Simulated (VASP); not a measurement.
# Al in VASP: single point with PBE

Aim: the single point of Al with PBE.

Everything below comes from runs of VASP 6.6.1. Logs are shortened: lines on timing, memory, paths and dates and some standing lists are left out, and cuts for length are marked.

## 1. The cell of the first run

The cell holds a sublattice, 2 atoms: a = 3.262 Å, b = 3.262 Å, c = 14.428 Å, α = 90.00°, β = 90.00°, γ = 120.00°.

## 2. Single point, PBE

Contents of INCAR:

```
SYSTEM = Al
PREC = Accurate
ENCUT = 400
EDIFF = 1E-6
ISMEAR = 0
SIGMA = 0.1
LREAL = .FALSE.
LASPH = .TRUE.
NELM = 120
ALGO = Normal
ISIF = 2
LWAVE = .FALSE.
LCHARG = .FALSE.
GGA = PE
NBANDS = 10
GGA_COMPAT = .FALSE.
```

Contents of KPOINTS:

```
regular mesh
0
G
  9 9 2
  0 0 0
```

Contents of POSCAR:

```
Al
1.0
    3.2622418072      0.0000000000      0.0000000000
   -1.6311209036      2.8251842783      0.0000000000
    0.0000000000      0.0000000000     14.4279100000
Al
2
Direct
    0.6666666700      0.3333333300      0.2500000000
    0.3333333300      0.6666666700      0.7500000000
```

Potentials or basis: VASP PAW PBE potentials, release 64 (Al).

The run is started by

```
> cat potpaw_PBE.64/Al/POTCAR > POTCAR
> mpirun -np 1 vasp_std > vasp.out
```

OUTCAR:

```text
SYSTEM = Al
   PREC = Accurate
   ENCUT = 400
   EDIFF = 1E-6
   ISMEAR = 0
   LREAL = .FALSE.
   LASPH = .TRUE.
   NELM = 120
   ISIF = 2
   GGA = PE

 ion  position               nearest neighbor table
   1  0.667  0.333  0.250-
   2  0.333  0.667  0.750-

  LATTYP: Found a hexagonal cell.
 ALAT       =     3.2622418072
 C/A-ratio  =     4.4226979031

  Lattice vectors:

 A1 = (   3.2622418072,   0.0000000000,   0.0000000000)
 A2 = (  -1.6311209036,   2.8251842783,   0.0000000000)
 A3 = (   0.0000000000,   0.0000000000,  14.4279100000)

Analysis of symmetry for initial positions (statically):
=====================================================================
 Subroutine PRICEL returns:
 Original cell was already a primitive cell.

 Routine SETGRP: Setting up the symmetry group for a
 hexagonal supercell.

 Subroutine GETGRP returns: Found 24 space group operations
 (whereof 12 operations were pure point group operations)
 out of a pool of 24 trial point group operations.

The static configuration has the point symmetry D_3d.
 The point group associated with its full space group is D_6h.

Analysis of symmetry for dynamics (positions and initial velocities):
=====================================================================
 Subroutine PRICEL returns:
 Original cell was already a primitive cell.

 Routine SETGRP: Setting up the symmetry group for a
 hexagonal supercell.

 Subroutine GETGRP returns: Found 24 space group operations
 (whereof 12 operations were pure point group operations)
 out of a pool of 24 trial point group operations.

The dynamic configuration has the point symmetry D_3d.
 The point group associated with its full space group is D_6h.

 Subroutine INISYM returns: Found 24 space group operations
 (whereof 12 operations are pure point group operations),
 and found     1 'primitive' translations

----------------------------------------------------------------------------------------

                                     Primitive cell

  volume of cell :     132.9739

  direct lattice vectors                    reciprocal lattice vectors
     3.262241807  0.000000000  0.000000000     0.306537669  0.176979606  0.000000000
    -1.631120904  2.825184278  0.000000000     0.000000000  0.353959212  0.000000000
     0.000000000  0.000000000 14.427910000     0.000000000  0.000000000  0.069310108

  length of vectors
     3.262241807  3.262241807 14.427910000     0.353959212  0.353959212  0.069310108

  position of ions in fractional coordinates (direct lattice)
     0.666666670  0.333333330  0.250000000
     0.333333330  0.666666670  0.750000000

  ion indices of the primitive-cell ions
   primitive index   ion index
                 1           1
                 2           2

----------------------------------------------------------------------------------------

 KPOINTS: regular mesh

Automatic generation of k-mesh.
 Grid dimensions read from file:
 generate k-points for:    9    9    2

 Generating k-lattice:

  Cartesian coordinates                     Fractional coordinates (reciprocal lattice)
     0.034059741  0.019664401  0.000000000     0.111111111 -0.000000000  0.000000000
     0.000000000  0.039328801  0.000000000     0.000000000  0.111111111  0.000000000
     0.000000000  0.000000000  0.034655054     0.000000000  0.000000000  0.500000000

  Length of vectors
     0.039328801  0.039328801  0.034655054

  Shift w.r.t. Gamma in fractional coordinates (k-lattice)
     0.000000000  0.000000000  0.000000000

 Subroutine IBZKPT returns following result:
 ===========================================

 Found     24 irreducible k-points:

 Following reciprocal coordinates:
            Coordinates               Weight
  0.000000  0.000000  0.000000      1.000000
  0.111111 -0.000000  0.000000      6.000000
  0.222222 -0.000000  0.000000      6.000000
  0.333333  0.000000  0.000000      6.000000
  0.444444 -0.000000  0.000000      6.000000
  0.111111  0.111111  0.000000      6.000000
[... 16 lines left out ...]
  0.333333  0.222222  0.500000     12.000000
  0.333333  0.333333  0.500000      2.000000
   k-points           NKPTS =     24   k-points in BZ     NKDIM =     24   number of bands    NBANDS=     10
   number of dos      NEDOS =    301   number of ions     NIONS =      2
   total plane-waves  NPLWV =  55296
   dimension x,y,z NGX =    24 NGY =   24 NGZ =   96
   dimension x,y,z NGXF=    48 NGYF=   48 NGZF=  192
   ions per type =               2
   NGX,Y,Z   is equivalent  to a cutoff of  12.23, 12.23, 11.06 a.u.
   NGXF,Y,Z  is equivalent  to a cutoff of  24.46, 24.46, 22.12 a.u.
 SYSTEM =  Al
   PREC   = accura    normal or accurate (medium, high low for compatibility)
   ISTART =      0    job   : 0-new  1-cont  2-samecut
   ICHARG =      2    charge: 1-file 2-atom 10-const
   ISPIN  =      1    spin polarized calculation?
   LNONCOLLINEAR =      F non collinear calculations
   LSORBIT =      F    spin-orbit coupling
   LASPH  =      T    aspherical Exc in radial PAW
   ENCUT  =  400.0 eV  29.40 Ry    5.42 a.u.   5.32  5.32 23.53*2*pi/ulx,y,z
   NELM   =    120;   NELMIN=  2; NELMDL= -5     # of ELM steps
   EDIFF  = 0.1E-05   stopping-criterion for ELM
   LREAL  =      F    real-space projection
   EDIFFG = 0.1E-04   stopping-criterion for IOM
   NSW    =      0    number of steps for IOM
   IBRION =     -1    ionic relax: 0-MD 1-quasi-New 2-CG
   NFREE  =      0    steps in history (QN), initial steepest desc. (CG)
   ISIF   =      2    stress and relaxation
   ISYM   =      2    0-nonsym 1-usesym 2-fastsym
   POTIM  = 0.5000    time-step for ionic-motion
   TEBEG  =    0.0;   TEEND  =   0.0 temperature during run
   PSTRESS=    0.0 pullay stress
   NELECT =       6.0000    total number of electrons
   NUPDOWN=      -1.0000    fix difference up-down
   EMIN   =  10.00;   EMAX   =-10.00  energy-range for DOS
   EFERMI =   0.00;   METHOD = LEGACY
   ISMEAR =     0;   SIGMA  =   0.10  broadening in eV -4-tet -1-fermi 0-gaus
   EFERMI_NEDOS =   21; number of points for ismear=-14 and -15
   IALGO  =     38    algorithm
   IMIX   =      4    mixing-type and parameters
     AMIX     =   0.40;   BMIX     =  1.00
     AMIX_MAG =   1.60;   BMIX_MAG =  1.00
  volume/ion in A,a.u.               =      66.49       448.68
  Fermi-wavevector in a.u.,A,eV,Ry     =   0.582823  1.101375  4.621658  0.339682
  Thomas-Fermi vector in A             =   1.627879
   LORBIT       =      0    0 simple, 1 ext, 2 COOP (PROOUT), +10 PAW based schemes
   GGA     = PE    functional components
   LHFCALC =     F    Hartree Fock is set to
   AEXX    =    0.0000 exact exchange contribution
   IVDW    =     0    specifies the selected vdW correction
   LEPSILON=     F    determine dielectric tensor
   LRPA    =     F    only Hartree local field effects (RPA)
 non-spin polarized calculation
 Gauss-broadening in eV      SIGMA  =   0.10
  energy-cutoff  :      400.00
  volume of cell :      132.97
 maximum number of plane-waves:      2448
 NGX is ok and might be reduce to    24
   NGX = 11   NGY = 11   NGZ = 47

 number of electron       6.0000000 magnetization

 Free energy of the ion-electron system (eV)
  ---------------------------------------------------
  ext. energy  EPLUGINS =         0.00000000
  ---------------------------------------------------
  free energy    TOTEN  =        -4.84336813 eV

  energy without entropy =       -4.83290780  energy(sigma->0) =       -4.83813797

 E-fermi :  -0.8405     XC(G=0):  -4.9558

 val. band max:       -0.8467038242   @ k =   0.1111   0.1111   0.0000
 cond. band min:      -0.8378794495   @ k =   0.2222  -0.0000   0.0000
 fundamental gap:      0.0088243746
 Fermi energy:        -0.8405180168

 k-point     1 :       0.0000    0.0000    0.0000
  band No.  band energies     occupation
      1      -7.3365      2.00000
      2      -7.3290      2.00000
      3      -1.7021      2.00000
      4      -1.4894      2.00000
      5       1.9194      0.00000
      6       3.8588      0.00000
      7       3.9385      0.00000
      8       8.1412      0.00000
      9       8.2168      0.00000
     10       8.2172      0.00000

 k-point     2 :       0.1111   -0.0000    0.0000
  band No.  band energies     occupation
      1      -7.1102      2.00000
      2      -7.1028      2.00000
      3      -1.4849      2.00000
      4      -1.2744      2.00000
      5       2.1477      0.00000
      6       4.0800      0.00000
      7       4.1359      0.00000
      8       6.2195      0.00000
      9       6.3301      0.00000
     10       7.3757      0.00000

 k-point     3 :       0.2222   -0.0000    0.0000
  band No.  band energies     occupation
      1      -6.4344      2.00000
      2      -6.4270      2.00000
      3      -0.8379      0.97023
      4      -0.6344      0.00356
      5       2.7795      0.00000
      6       3.2967      0.00000
      7       3.4310      0.00000
      8       4.7341      0.00000
      9       4.9527      0.00000
     10       6.2926      0.00000

 k-point     4 :       0.3333    0.0000    0.0000
  band No.  band energies     occupation
      1      -5.3194      2.00000
      2      -5.3122      2.00000
      3       0.2166      0.00000
      4       0.4046      0.00000
      5       0.6465      0.00000
      6       0.6523      0.00000
      7       4.0119      0.00000
      8       5.5233      0.00000
      9       5.5262      0.00000
     10       5.6459      0.00000
[... 222 lines left out ...]
 k-point    22 :       0.2222    0.2222    0.5000
  band No.  band energies     occupation
      1      -4.6530      2.00000
      2      -4.6530      2.00000
      3       0.9156      0.00000
      4       0.9156      0.00000
      5       0.9838      0.00000
      6       0.9838      0.00000
      7       1.6497      0.00000
      8       1.6497      0.00000
      9       5.2185      0.00000
     10       5.2185      0.00000

 k-point    23 :       0.3333    0.2222    0.5000
  band No.  band energies     occupation
      1      -3.1631      2.00000
      2      -3.1631      2.00000
      3      -1.0391      1.99501
      4      -1.0391      1.99501
      5       0.9553      0.00000
      6       0.9553      0.00000
      7       2.1370      0.00000
      8       2.1370      0.00000
      9       4.9551      0.00000
     10       4.9551      0.00000

 k-point    24 :       0.3333    0.3333    0.5000
  band No.  band energies     occupation
      1      -2.0328      2.00000
      2      -2.0328      2.00000
      3      -0.9146      1.70513
      4      -0.9146      1.70513
      5      -0.9146      1.70496
      6      -0.9146      1.70496
      7       2.7549      0.00000
      8       2.7549      0.00000
      9       5.4458      0.00000
     10       5.4474      0.00000

------------------------ aborting loop because EDIFF is reached ----------------------------------------

  FORCE on cell =-STRESS in cart. coord.  units (eV):
  Direction    XX          YY          ZZ          XY          YZ          ZX
  --------------------------------------------------------------------------------------
  -------------------------------------------------------------------------------------
  Total       -4.2427778     -4.2427778     -0.0550013     -0.0000000     -0.0000000      0.0000000
  in kB      -51.1204316    -51.1204316     -0.6627004     -0.0000000     -0.0000000      0.0000000
  external PRESSURE =     -34.3011879 kB  Pullay stress =       0.0000000 kB

 VOLUME and BASIS-vectors are now :
 -----------------------------------------------------------------------------
  energy-cutoff  :      400.00
  volume of cell :      132.97
      direct lattice vectors                 reciprocal lattice vectors
     3.262241807  0.000000000  0.000000000     0.306537669  0.176979606  0.000000000
    -1.631120904  2.825184278  0.000000000     0.000000000  0.353959212  0.000000000
     0.000000000  0.000000000 14.427910000     0.000000000  0.000000000  0.069310108

 POSITION                                       TOTAL-FORCE (eV/Angst)
 -----------------------------------------------------------------------------------
      1.63112      0.94173      3.60698         0.000000     -0.000000      0.000000
     -0.00000      1.88346     10.82093        -0.000000      0.000000      0.000000
 -----------------------------------------------------------------------------------
    total drift:                               -0.000000      0.000000      0.000000

  FREE ENERGIE OF THE ION-ELECTRON SYSTEM (eV)
  ---------------------------------------------------
  free  energy   TOTEN  =        -4.8433681322 eV

  energy  without entropy=       -4.8329078035  energy(sigma->0) =       -4.83813797
```

It took 53 s on 1 thread of Intel Xeon 8259CL, shared host; peak memory 0.21 GiB.

Results:

```yaml
Free_energy: -4.8434 eV
Pressure: -3.4 GPa
Band_gap_on_the_k_mesh: zero (band 3 reaches 0.92 eV, above the bottom of band 4 at -2.21 eV)
```

Stress tensor (GPa, compression positive):
```
-5.11  0.00  0.00
 0.00 -5.11  0.00
 0.00  0.00 -0.07
```
